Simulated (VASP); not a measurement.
Write the native input for VASP 6.6.1 that does the following.

```
Task                   : single point
Functional             : r2SCAN
Potentials or basis    : VASP PAW PBE potentials, release 64 (Mn_pv, O)
Cutoff                 : 520 eV
k mesh                 : 6 × 6 × 9
Occupations            : fermi-dirac, width 0.05 eV
Spin                   : collinear spin, ferromagnetic start
Starting moments       : [4.0, 4.0, 0.0, 0.0, 0.0, 0.0] μB
Dipole correction      : no
Further INCAR settings : ALGO = Normal; EDIFF = 1e-07; NBANDS = 38
```

The system is MnO2.

```xyz
6
Lattice="4.4296 0.0000 0.0000 0.0000 4.4296 0.0000 0.0000 0.0000 2.8861" Properties=species:S:1:pos:R:3 pbc="T T T"
Mn    2.2148    2.2148    1.4430
Mn    0.0000    0.0000    0.0000
O     3.5654    0.8641    1.4430
O     3.0789    3.0789    0.0000
O     0.8641    3.5654    1.4430
O     1.3506    1.3506    0.0000
```

One way to write it, as run:

POSCAR

```
MnO2
1.0
    4.4295611541      0.0000000000      0.0000000000
    0.0000000000      4.4295611541      0.0000000000
    0.0000000000      0.0000000000      2.8860657645
Mn O
2 4
Direct
    0.5000000000      0.5000000000      0.5000000000
    0.0000000000      0.0000000000      0.0000000000
    0.8049161500      0.1950838500      0.5000000000
    0.6950838500      0.6950838500      0.0000000000
    0.1950838500      0.8049161500      0.5000000000
    0.3049161500      0.3049161500      0.0000000000
```

INCAR.step1

```
SYSTEM = MnO2
PREC     = Accurate       ! precision mode
ENCUT    = 520            ! plane-wave cutoff, eV
ISMEAR   = -1             ! smearing method
SIGMA    = 0.05           ! smearing width, eV
LREAL    = .FALSE.        ! projectors in reciprocal space
LASPH    = .TRUE.         ! aspherical terms in the spheres
NELM     = 150            ! most SCF steps
ISPIN    = 2              ! spin polarisation
MAGMOM   = 4 4 0 0 0 0    ! initial moments
LMAXMIX  = 4              ! l up to which the mixer works
NBANDS   = 38             ! bands
GGA      = PE             ! functional
ALGO     = Normal         ! electronic algorithm
EDIFF    = 1E-4           ! SCF threshold, eV
LWAVE    = .TRUE.         ! write WAVECAR
LCHARG   = .FALSE.        ! write CHGCAR
```

INCAR.step2

```
SYSTEM = MnO2
PREC     = Accurate       ! precision mode
ENCUT    = 520            ! plane-wave cutoff, eV
EDIFF    = 1E-7           ! SCF threshold, eV
ISMEAR   = -1             ! smearing method
SIGMA    = 0.05           ! smearing width, eV
LREAL    = .FALSE.        ! projectors in reciprocal space
LASPH    = .TRUE.         ! aspherical terms in the spheres
NELM     = 150            ! most SCF steps
ALGO     = Normal         ! electronic algorithm
ISIF     = 2              ! what is computed and relaxed
LWAVE    = .FALSE.        ! write WAVECAR
LCHARG   = .FALSE.        ! write CHGCAR
ISPIN    = 2              ! spin polarisation
MAGMOM   = 4 4 0 0 0 0    ! initial moments
LORBIT   = 11             ! projections on sites
LMAXMIX  = 4              ! l up to which the mixer works
METAGGA  = R2SCAN         ! meta-GGA
LMIXTAU  = .TRUE.       
NBANDS   = 38             ! bands
ISTART   = 1
```

KPOINTS

```
regular mesh
0
G
  6 6 9
  0 0 0
```

Potentials or basis: VASP PAW PBE potentials, release 64 (Mn_pv, O).

Run with:

```bash
$ cat potpaw_PBE.64/Mn_pv/POTCAR potpaw_PBE.64/O/POTCAR > POTCAR
$ cp INCAR.step1 INCAR
$ mpirun -np 1 vasp_std > vasp.out
$ cp INCAR.step2 INCAR
$ mpirun -np 1 vasp_std > vasp.out
```

It gave:

| Quantity | Value |
| --- | --- |
| Pressure | -4.8 GPa |
| Largest force | 0.104 eV/Å |
| Band gap on the k mesh | 0.01 eV |
| Net moment | 6.00 μB per cell |
| Site moments | Mn +2.83; O +0.05 μB |
| Valence electrons inside the program's atomic spheres | Mn 11.63; O 5.06 |

Caveat: the cell stands under tension; the smearing spreads over this small gap; the PAW data sets were made with another functional, which shifts forces and pressure a little; the run started ferromagnetic, and an antiferromagnetic order may lie lower in energy.

Wall time 9.2 min on 1 thread of Intel(R) Xeon(R) Platinum 8375C CPU @ 2.90GHz (Ice Lake), with other jobs on the host, peak memory 0.31 GiB.
